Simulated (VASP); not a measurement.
# SiO2 in VASP: a series of runs

SiO2 is run at these levels: PBE; tasks: single point.

Program: VASP 6.6.1. These are calculated values, not measurements. Logs are shortened: lines on timing, memory, paths and dates and some standing lists are left out, and cuts for length are marked.

## Step 1: The cell of the first run

The typed cell holds 9 atoms: a = 5.144 Å, b = 5.144 Å, c = 5.645 Å, α = 90.00°, β = 90.00°, γ = 60.00°.

## Step 2: Single point, PBE (strain +0.025 along x and y, +0.025 along z)

Input file INCAR:

```
PREC     = Accurate       # precision mode
ENCUT    = 600            # plane-wave cutoff, eV
EDIFF    = 1E-6           # SCF threshold, eV
ISMEAR   = 0              # smearing method
SIGMA    = 0.05           # smearing width, eV
LREAL    = False          # projectors in reciprocal space
LASPH    = True           # aspherical terms in the spheres
NELM     = 120            # most SCF steps
ALGO     = Normal         # electronic algorithm
ISIF     = 2              # what is computed and relaxed
LWAVE    = False          # write WAVECAR
LCHARG   = False          # write CHGCAR
GGA      = PE             # functional
NBANDS   = 34             # bands
GGA_COMPAT= False
```

Input file KPOINTS:

```
regular mesh
0
Gamma
  6 6 4
```

Input file POSCAR:

```
SiO2
1.0
    4.4546503895     -2.5717742552      0.0000978116
    4.4546503895      2.5717742552      0.0000978116
    0.0001242236      0.0000000000      5.6450291800
Si O
3 6
Direct
    0.4761249469      0.0001220480      0.1666680772
    0.5236816441      0.4763183559      0.5000000000
    0.9998779520      0.5238750531      0.8333319228
    0.2561718722      0.5856621008      0.7058179218
    0.8417709284      0.4144760986      0.6275210758
    0.5855239014      0.1582290716      0.3724789242
    0.1579912293      0.2564303736      0.0392106703
    0.4143378992      0.7438281278      0.2941820782
    0.7435696264      0.8420087707      0.9607893297
```

Potentials or basis: VASP PAW PBE potentials, release 64 (Si, O).

Command:

```sh
$ cat potpaw_PBE.64/Si/POTCAR potpaw_PBE.64/O/POTCAR > POTCAR
$ mpirun -np 1 vasp_std > vasp.out
```

OUTCAR:

```text
PREC = Accurate
   ENCUT = 600
   EDIFF = 1E-6
   ISMEAR = 0
   LREAL = False
   LASPH = True
   NELM = 120
   ISIF = 2
   GGA = PE

 ion  position               nearest neighbor table
   1  0.476  0.000  0.167-   8 1.67   7 1.67   6 1.67   9 1.67
   2  0.524  0.476  0.500-   5 1.67   6 1.67   4 1.67   8 1.67
   3  1.000  0.524  0.833-   4 1.67   9 1.67   5 1.67   7 1.67
   4  0.256  0.586  0.706-   3 1.67   2 1.67
   5  0.842  0.414  0.628-   2 1.67   3 1.67
   6  0.586  0.158  0.372-   2 1.67   1 1.67
   7  0.158  0.256  0.039-   1 1.67   3 1.67
   8  0.414  0.744  0.294-   1 1.67   2 1.67
   9  0.744  0.842  0.961-   3 1.67   1 1.67

  LATTYP: Found a base centered monoclinic cell.
 ALAT       =     8.9093007811
 B/A-ratio  =     0.5773234776
 C/A-ratio  =     0.6336107984
 COS(beta)  =    -0.0000439630

  Lattice vectors:

 A1 = (  -4.4546503895,   2.5717742552,  -0.0000978116)
 A2 = (  -4.4546503895,  -2.5717742552,  -0.0000978116)
 A3 = (   0.0001242236,   0.0000000000,   5.6450291800)

Analysis of symmetry for initial positions (statically):
=====================================================================
 Subroutine PRICEL returns:
 Original cell was already a primitive cell.

 Routine SETGRP: Setting up the symmetry group for a
 base centered monoclinic supercell.

 Subroutine GETGRP returns: Found  2 space group operations
 (whereof  2 operations were pure point group operations)
 out of a pool of  4 trial point group operations.

The static configuration has the point symmetry C_2 .

Analysis of symmetry for dynamics (positions and initial velocities):
=====================================================================
 Subroutine PRICEL returns:
 Original cell was already a primitive cell.

 Routine SETGRP: Setting up the symmetry group for a
 base centered monoclinic supercell.

 Subroutine GETGRP returns: Found  2 space group operations
 (whereof  2 operations were pure point group operations)
 out of a pool of  4 trial point group operations.

The dynamic configuration has the point symmetry C_2 .

 Subroutine INISYM returns: Found  2 space group operations
 (whereof  2 operations are pure point group operations),
 and found     1 'primitive' translations

----------------------------------------------------------------------------------------

                                     Primitive cell

  volume of cell :     129.3429

  direct lattice vectors                    reciprocal lattice vectors
     4.454650390 -2.571774255  0.000097812     0.112242254 -0.194418308 -0.000002470
     4.454650390  2.571774255  0.000097812     0.112242254  0.194418308 -0.000002470
     0.000124224  0.000000000  5.645029180    -0.000003890  0.000000000  0.177147003

  length of vectors
     5.143727532  5.143727532  5.645029181     0.224492321  0.224492321  0.177147003

  position of ions in fractional coordinates (direct lattice)
     0.476124947  0.000122048  0.166668077
     0.523681644  0.476318356  0.500000000
     0.999877952  0.523875053  0.833331923
     0.256171872  0.585662101  0.705817922
     0.841770928  0.414476099  0.627521076
     0.585523901  0.158229072  0.372478924
     0.157991229  0.256430374  0.039210670
     0.414337899  0.743828128  0.294182078
     0.743569626  0.842008771  0.960789330

  ion indices of the primitive-cell ions
   primitive index   ion index
                 1           1
                 2           2
                 3           3
                 4           4
                 5           5
                 6           6
                 7           7
                 8           8
                 9           9

----------------------------------------------------------------------------------------

 KPOINTS: regular mesh

Automatic generation of k-mesh.
 Grid dimensions read from file:
 generate k-points for:    6    6    4

 Generating k-lattice:

  Cartesian coordinates                     Fractional coordinates (reciprocal lattice)
     0.018707042 -0.032403051 -0.000000412     0.166666667  0.000000000  0.000000000
     0.018707042  0.032403051 -0.000000412     0.000000000  0.166666667  0.000000000
    -0.000000972  0.000000000  0.044286751     0.000000000  0.000000000  0.250000000

  Length of vectors
     0.037415387  0.037415387  0.044286751

  Shift w.r.t. Gamma in fractional coordinates (k-lattice)
     0.000000000  0.000000000  0.000000000

 Subroutine IBZKPT returns following result:
 ===========================================

 Found     47 irreducible k-points:

 Following reciprocal coordinates:
            Coordinates               Weight
  0.000000  0.000000  0.000000      1.000000
  0.166667 -0.000000  0.000000      4.000000
  0.333333  0.000000 -0.000000      4.000000
  0.500000  0.000000 -0.000000      2.000000
  0.166667  0.166667  0.000000      2.000000
  0.333333  0.166667 -0.000000      4.000000
[... 16 lines left out ...]
 -0.333333  0.166667  0.250000      4.000000
 -0.166667  0.166667  0.250000      4.000000
 [... further k-points ...]
   k-points           NKPTS =     47   k-points in BZ     NKDIM =     47   number of bands    NBANDS=     34
   number of dos      NEDOS =    301   number of ions     NIONS =      9
   total plane-waves  NPLWV =  84672
   dimension x,y,z NGX =    42 NGY =   42 NGZ =   48
   dimension x,y,z NGXF=    84 NGYF=   84 NGZF=   96
   ions per type =               3   6
   NGX,Y,Z   is equivalent  to a cutoff of  13.57, 13.57, 14.14 a.u.
   NGXF,Y,Z  is equivalent  to a cutoff of  27.15, 27.15, 28.27 a.u.
 SYSTEM =  unknown system
   PREC   = accura    normal or accurate (medium, high low for compatibility)
   ISTART =      0    job   : 0-new  1-cont  2-samecut
   ICHARG =      2    charge: 1-file 2-atom 10-const
   ISPIN  =      1    spin polarized calculation?
   LNONCOLLINEAR =      F non collinear calculations
   LSORBIT =      F    spin-orbit coupling
   LASPH  =      T    aspherical Exc in radial PAW
   ENCUT  =  600.0 eV  44.10 Ry    6.64 a.u.  10.27 10.27 11.27*2*pi/ulx,y,z
   NELM   =    120;   NELMIN=  2; NELMDL= -5     # of ELM steps
   EDIFF  = 0.1E-05   stopping-criterion for ELM
   LREAL  =      F    real-space projection
   EDIFFG = 0.1E-04   stopping-criterion for IOM
   NSW    =      0    number of steps for IOM
   IBRION =     -1    ionic relax: 0-MD 1-quasi-New 2-CG
   NFREE  =      0    steps in history (QN), initial steepest desc. (CG)
   ISIF   =      2    stress and relaxation
   ISYM   =      2    0-nonsym 1-usesym 2-fastsym
   POTIM  = 0.5000    time-step for ionic-motion
   TEBEG  =    0.0;   TEEND  =   0.0 temperature during run
   PSTRESS=    0.0 pullay stress
   NELECT =      48.0000    total number of electrons
   NUPDOWN=      -1.0000    fix difference up-down
   EMIN   =  10.00;   EMAX   =-10.00  energy-range for DOS
   EFERMI =   0.00;   METHOD = LEGACY
   ISMEAR =     0;   SIGMA  =   0.05  broadening in eV -4-tet -1-fermi 0-gaus
   EFERMI_NEDOS =   21; number of points for ismear=-14 and -15
   IALGO  =     38    algorithm
   IMIX   =      4    mixing-type and parameters
     AMIX     =   0.40;   BMIX     =  1.00
     AMIX_MAG =   1.60;   BMIX_MAG =  1.00
  volume/ion in A,a.u.               =      14.37        96.98
  Fermi-wavevector in a.u.,A,eV,Ry     =   1.176452  2.223173 18.831011  1.384040
  Thomas-Fermi vector in A             =   2.312816
   LORBIT       =      0    0 simple, 1 ext, 2 COOP (PROOUT), +10 PAW based schemes
   GGA     = PE    functional components
   LHFCALC =     F    Hartree Fock is set to
   AEXX    =    0.0000 exact exchange contribution
   IVDW    =     0    specifies the selected vdW correction
   LEPSILON=     F    determine dielectric tensor
   LRPA    =     F    only Hartree local field effects (RPA)
 non-spin polarized calculation
 Gauss-broadening in eV      SIGMA  =   0.05
  energy-cutoff  :      600.00
  volume of cell :      129.34
 maximum number of plane-waves:      4337
 NGX is ok and might be reduce to    42
   NGX = 21   NGY = 21   NGZ = 23

 number of electron      48.0000004 magnetization

 Free energy of the ion-electron system (eV)
  ---------------------------------------------------
  ext. energy  EPLUGINS =         0.00000000
  ---------------------------------------------------
  free energy    TOTEN  =       -70.83440961 eV

  energy without entropy =      -70.83440961  energy(sigma->0) =      -70.83440961

 E-fermi :   0.4135     XC(G=0):  -8.6018

 val. band max:        0.1280082909   @ k =  -0.3333   0.3333   0.0000
 cond. band min:       5.2044499647   @ k =   0.0000   0.0000   0.0000
 fundamental gap:      5.0764416738
 Fermi energy:         0.4135025609

 k-point     1 :       0.0000    0.0000    0.0000
  band No.  band energies     occupation
      1     -18.7352      2.00000
      2     -17.4308      2.00000
      3     -17.4308      2.00000
      4     -16.8905      2.00000
      5     -16.8624      2.00000
      6     -16.8623      2.00000
[... 26 lines left out ...]
     33      11.8588      0.00000
     34      11.8629      0.00000

 k-point     2 :       0.1667   -0.0000    0.0000
  band No.  band energies     occupation
      1     -18.6666      2.00000
      2     -17.5142      2.00000
      3     -17.4236      2.00000
      4     -16.9010      2.00000
      5     -16.8727      2.00000
      6     -16.8666      2.00000
[... 26 lines left out ...]
     33      11.5940      0.00000
     34      11.9941      0.00000

 k-point     3 :       0.3333    0.0000   -0.0000
  band No.  band energies     occupation
      1     -18.4828      2.00000
      2     -17.7359      2.00000
      3     -17.4085      2.00000
      4     -16.9138      2.00000
      5     -16.8891      2.00000
      6     -16.8783      2.00000
[... 26 lines left out ...]
     33      11.3346      0.00000
     34      11.6388      0.00000

 k-point     4 :       0.5000    0.0000   -0.0000
  band No.  band energies     occupation
      1     -18.3251      2.00000
      2     -17.9153      2.00000
      3     -17.4006      2.00000
      4     -16.9173      2.00000
      5     -16.8959      2.00000
      6     -16.8854      2.00000
[... 26 lines left out ...]
     33      11.1145      0.00000
     34      11.5768      0.00000

 k-point     5 :       0.1667    0.1667    0.0000
  band No.  band energies     occupation
      1     -18.6666      2.00000
      2     -17.5143      2.00000
      3     -17.4236      2.00000
      4     -16.9009      2.00000
      5     -16.8727      2.00000
      6     -16.8666      2.00000
[... 621 lines left out ...]
 k-point    22 :       0.5000    0.1667    0.2500
  band No.  band energies     occupation
      1     -18.3043      2.00000
      2     -17.9078      2.00000
      3     -17.4351      2.00000
      4     -16.9177      2.00000
      5     -16.9033      2.00000
      6     -16.8791      2.00000
[... 26 lines left out ...]
     33      10.9083      0.00000
     34      11.4201      0.00000

 k-point    23 :      -0.3333    0.1667    0.2500
  band No.  band energies     occupation
      1     -18.3060      2.00000
      2     -17.9024      2.00000
      3     -17.4415      2.00000
      4     -16.9142      2.00000
      5     -16.9042      2.00000
      6     -16.8791      2.00000
[... 26 lines left out ...]
     33      11.1511      0.00000
     34      11.4411      0.00000

 k-point    24 :      -0.1667    0.1667    0.2500
  band No.  band energies     occupation
      1     -18.4594      2.00000
      2     -17.8926      2.00000
      3     -17.2700      2.00000
      4     -16.9038      2.00000
      5     -16.8927      2.00000
      6     -16.8722      2.00000
[... 26 lines left out ...]
     33      11.3371      0.00000
     34      11.7169      0.00000

 [... further k-points ...]
[... 5 lines left out ...]
  --------------------------------------------------------------------------------------
  -------------------------------------------------------------------------------------
  Total       -9.2543777     -9.2536935     -9.3514200      0.0000000      0.0000000     -0.0004683
  in kB     -114.6344486   -114.6259736   -115.8365169      0.0000000      0.0000000     -0.0058006
  external PRESSURE =    -115.0323130 kB  Pullay stress =       0.0000000 kB

 VOLUME and BASIS-vectors are now :
 -----------------------------------------------------------------------------
  energy-cutoff  :      600.00
  volume of cell :      129.34
      direct lattice vectors                 reciprocal lattice vectors
     4.454650390 -2.571774255  0.000097812     0.112242254 -0.194418308 -0.000002470
     4.454650390  2.571774255  0.000097812     0.112242254  0.194418308 -0.000002470
     0.000124224  0.000000000  5.645029180    -0.000003890  0.000000000  0.177147003

 POSITION                                       TOTAL-FORCE (eV/Angst)
 -----------------------------------------------------------------------------------
      2.12153     -1.22417      0.94089         0.020715     -0.011842      0.000009
      4.45471     -0.12181      2.82261        -0.000000      0.023766      0.000000
      6.78789     -1.22417      4.70433        -0.020715     -0.011842     -0.000009
      3.75016      0.84737      3.98445        -0.496246     -0.280968     -0.277982
      5.59622     -1.09891      3.54250        -0.003928      0.570417      0.278412
      3.31321     -1.09891      2.10273         0.003928      0.570417     -0.278412
      1.84611      0.25316      0.22139         0.491771     -0.289491     -0.278641
      5.15926      0.84737      1.66078         0.496246     -0.280968      0.277982
      7.06332      0.25316      5.42384        -0.491771     -0.289491      0.278641
 -----------------------------------------------------------------------------------
    total drift:                                0.000000     -0.000033     -0.000000

  FREE ENERGIE OF THE ION-ELECTRON SYSTEM (eV)
  ---------------------------------------------------
  free  energy   TOTEN  =       -70.8344096128 eV

  energy  without entropy=      -70.8344096128  energy(sigma->0) =      -70.83440961
```

Run time: 5.3 min. Hardware: 1 thread of Oxide Virtual Turin-like, shared host; peak memory 0.35 GiB.

Results:

* Free energy: -70.8344 eV
* Pressure: -11.5 GPa
* Largest force: 0.635 eV/Å
* Band gap on the k mesh: 5.08 eV (least direct gap 5.37 eV)

Forces on the atoms (eV/Å):
```
Si   0.021 -0.012  0.000
Si   0.000  0.024  0.000
Si  -0.021 -0.012  0.000
O   -0.496 -0.281 -0.278
O   -0.004  0.570  0.278
O    0.004  0.570 -0.278
O    0.492 -0.289 -0.279
O    0.496 -0.281  0.278
O   -0.492 -0.289  0.279
```

Stress tensor (GPa, compression positive):
```
-11.46   0.00   0.00
  0.00 -11.46   0.00
  0.00   0.00 -11.58
```

Levels at points of the mesh, in eV from the valence-band top:
| k point | band 20 | band 21 | band 22 | band 23 | band 24 | band 25 | band 26 | band 27 | band 28 | band 29 |
| --- | --- | --- | --- | --- | --- | --- | --- | --- | --- | --- |
| (0.00, 0.00, 0.00) | -0.87 | -0.87 | -0.50 | -0.29 | -0.29 | 5.08 | 8.63 | 8.63 | 8.85 | 8.85 |
| (0.50, 0.00, 0.00) | -0.98 | -0.93 | -0.72 | -0.24 | -0.02 | 7.13 | 7.96 | 8.82 | 9.04 | 9.70 |
| (0.50, 0.50, 0.00) | -0.98 | -0.93 | -0.72 | -0.24 | -0.02 | 7.13 | 7.96 | 8.81 | 9.04 | 9.70 |
| (0.00, 0.00, 0.50) | -1.41 | -1.04 | -0.13 | -0.13 | -0.12 | 6.94 | 6.94 | 8.49 | 9.06 | 9.06 |
| (0.50, 0.00, 0.50) | -1.05 | -0.77 | -0.73 | -0.55 | -0.19 | 7.35 | 8.08 | 9.03 | 9.24 | 9.47 |
| (0.50, 0.50, 0.50) | -1.05 | -0.77 | -0.73 | -0.55 | -0.19 | 7.35 | 8.08 | 9.03 | 9.24 | 9.47 |

Caveat: the cell differs from its parent crystal (strain +0.025 along x and y, +0.025 along z); the cell stands under tension.

## Step 3: Single point, PBE (strain +0.050 along x and y, +0.000 along z)

Input file INCAR:

```
SYSTEM = SiO2
PREC = Accurate ; ENCUT = 600
EDIFF = 1E-6 ; ISMEAR = 0
SIGMA = 0.05 ; LREAL = .False.
LASPH = .True. ; NELM = 120
ALGO = Normal ; ISIF = 2
LWAVE = .False. ; LCHARG = .False.
GGA = PE ; NBANDS = 34
GGA_COMPAT = .False.
```

Input file KPOINTS:

```
regular mesh
0
Gamma
  6 6 4
  0 0 0
```

POSCAR, as its differences from that of step 2:

```diff
@@ -2,5 +2,5 @@
 1.0
-    4.4546503895     -2.5717742552      0.0000978116
-    4.4546503895      2.5717742552      0.0000978116
-    0.0001242236      0.0000000000      5.6450291800
+    4.5633003990     -2.6345004566      0.0000954260
+    4.5633003990      2.6345004566      0.0000954260
+    0.0001272535      0.0000000000      5.5073455415
 Si O
```

Potentials or basis: VASP PAW PBE potentials, release 64 (Si, O).

Command:

```sh
$ cat potpaw_PBE.64/Si/POTCAR potpaw_PBE.64/O/POTCAR > POTCAR
$ mpirun -np 1 vasp_std > vasp.out
```

It took 5.2 min on 1 thread of Oxide Virtual Turin-like, shared host; peak memory 0.35 GiB.

The run converged. Its results:

```yaml
Free_energy: -70.5237 eV
Pressure: -14.4 GPa
Largest_force: 0.952 eV/Å
Band_gap_on_the_k_mesh: 4.81 eV (least direct gap 5.09 eV)
```

Forces on the atoms (eV/Å):
```
Si  -0.257  0.149  0.000
Si   0.000 -0.297  0.000
Si   0.257  0.149  0.000
O   -0.928 -0.196 -0.068
O   -0.293  0.902  0.069
O    0.293  0.902 -0.069
O    0.634 -0.706 -0.069
O    0.928 -0.196  0.068
O   -0.634 -0.706  0.069
```

Stress tensor (GPa, compression positive):
```
-16.12   0.00   0.00
  0.00 -16.12   0.00
  0.00   0.00 -10.95
```

Levels at points of the mesh, in eV from the valence-band top:
| k point | band 21 | band 22 | band 23 | band 24 | band 25 | band 26 | band 27 | band 28 |
| --- | --- | --- | --- | --- | --- | --- | --- | --- |
| (0.00, 0.00, 0.00) | -0.86 | -0.61 | -0.28 | -0.28 | 4.81 | 8.48 | 8.48 | 8.58 |
| (0.50, 0.00, 0.00) | -0.97 | -0.68 | -0.22 | -0.02 | 6.79 | 7.67 | 8.59 | 8.83 |
| (0.50, 0.50, 0.00) | -0.97 | -0.68 | -0.22 | -0.02 | 6.79 | 7.67 | 8.59 | 8.83 |
| (0.00, 0.00, 0.50) | -1.12 | -0.17 | -0.17 | -0.09 | 6.67 | 6.67 | 8.40 | 9.09 |
| (0.50, 0.00, 0.50) | -0.77 | -0.73 | -0.54 | -0.20 | 6.94 | 7.85 | 8.92 | 8.95 |
| (0.50, 0.50, 0.50) | -0.77 | -0.73 | -0.54 | -0.20 | 6.94 | 7.85 | 8.92 | 8.95 |

Caveat: the cell differs from its parent crystal (strain +0.050 along x and y, +0.000 along z); the stress differs along the axes, from -16 to -11 GPa. A k mesh can miss the band edges.

[end of part 1 of 2]
